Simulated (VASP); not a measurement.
CoSi2: single point with PBEsol

CoSi2, a slab with vacuum:

```
CELL_PARAMETERS angstrom
3.75651 0.00000 0.00000
0.00000 5.31251 0.00000
0.00000 0.00000 24.39128
ATOMIC_POSITIONS crystal
Co 0.50000 0.50000 0.30749
Co 0.00000 0.00000 0.38449
Co 0.50000 0.50000 0.46150
Co 0.00000 0.00000 0.53850
Co 0.50000 0.50000 0.61551
Co 0.00000 0.00000 0.69251
Si 0.00000 0.75000 0.30749
Si 0.00000 0.25000 0.30749
Si 0.50000 0.25000 0.38449
Si 0.50000 0.75000 0.38449
Si 0.00000 0.75000 0.46150
Si 0.00000 0.25000 0.46150
Si 0.50000 0.25000 0.53850
Si 0.50000 0.75000 0.53850
Si 0.00000 0.75000 0.61551
Si 0.00000 0.25000 0.61551
Si 0.50000 0.25000 0.69251
Si 0.50000 0.75000 0.69251
```

```json
{"Program": "VASP 6.6.1", "Task": "single point", "Functional": "PBEsol", "Potentials or basis": "VASP PAW PBE potentials, release 64 (Co, Si)", "Cutoff": "520 eV", "k mesh": "9 × 7 × 1", "Occupations": "gaussian, width 0.1 eV", "Spin": "no spin polarisation", "Dipole correction": "yes", "Further INCAR settings": "LREAL = Auto; ALGO = Normal; EDIFF = 1e-06; NBANDS = 66"}
```

```yaml
Largest_force: 0.353 eV/Å
Band_gap_on_the_k_mesh: zero (bands 51 and 52 overlap by 1.37 eV)
```

Forces on the atoms (eV/Å):
```
Co   0.000  0.000 -0.122
Co   0.000  0.000  0.049
Co   0.000  0.000  0.030
Co   0.000  0.000 -0.030
Co   0.000  0.000 -0.049
Co   0.000  0.000  0.122
Si   0.000  0.031  0.351
Si   0.000 -0.031  0.351
Si   0.000  0.118 -0.316
Si   0.000 -0.118 -0.316
Si   0.000 -0.056  0.038
Si   0.000  0.056  0.038
Si   0.000 -0.056 -0.038
Si   0.000  0.056 -0.038
Si   0.000  0.118  0.316
Si   0.000 -0.118  0.316
Si   0.000  0.031 -0.351
Si   0.000 -0.031 -0.351
```

Levels at points of the mesh, in eV from the Fermi level:
```
           k point  band 47  band 48  band 49  band 50  band 51  band 52  band 53  band 54
(0.00, 0.00, 0.00)    -0.87    -0.14    -0.13     0.19     0.86     1.02     1.92     2.10
```

Wall time 31 min on 1 thread of Intel(R) Xeon(R) Platinum 8488C (Sapphire Rapids), on a shared host, peak memory 0.7 GiB.

Caveat: the PAW data sets were made with another functional, which shifts forces and pressure a little; the run has no spin polarisation. Spin polarisation is off, so any magnetic state and its effect on volume and gap are missing.
